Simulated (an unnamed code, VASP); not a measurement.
# Two plane-wave programs on BiS4

```
Bi S
1.0
     6.39007    0.00000    0.00000
     0.00000    6.39007    0.00000
     0.00000    0.00000    4.03444
Bi S
1 4
Direct
  0.00000 0.00000 0.50000
  0.65864 0.00000 0.00000
  0.34136 0.00000 0.00000
  0.00000 0.65864 0.00000
  0.00000 0.34136 0.00000
```

Alike in both runs: task single point; functional PBE; k mesh 6 × 6 × 10; occupations gaussian, width 0.1 eV; no spin polarisation.

|  | VASP | unnamed code |
| --- | --- | --- |
| version | VASP 6.6.1 | unnamed code |
| potentials or method | VASP PAW PBE potentials, release 64 (Bi_d, S) | scalar-relativistic, plane waves, PAW |
| plane-wave cutoff (eV) | 520 | 420 |
| valence electrons in the cell | 39 | 39 |

```csv
,VASP,unnamed code,unnamed code less VASP
gap on the k mesh at the Fermi level (eV),none,none,-
pressure (GPa),-0.2,0.0,+0.20
"traceless stress, the component that is largest in VASP (GPa)",0.18,0.00,-0.173
rms of the force components (eV/Å),0.072,0.003,-0.0694
```

Atom by atom the forces differ by 0.069 eV/Å (rms over components). A gap of «none» marks a metal or a gap that the smearing closes. The functional is the same, so the differences come from potentials, cutoffs and numerics. The unnamed code's warnings: xc potential rough in thin density.

Neither program's run includes spin-orbit coupling.

Time and hardware:

- unnamed code: 90 s of wall time on 1 thread of an Arm Neoverse V1, started by `dft run input.yaml --threads 1 --pin off --max-ram 2560MiB --backend cpu --events-out ev --progress --plain --runs-dir out`.

Each time is that of a single run on a shared host, so it is rough. A time includes anything else that the run computed. The unnamed code was a development build. These times show the scale of the cost.
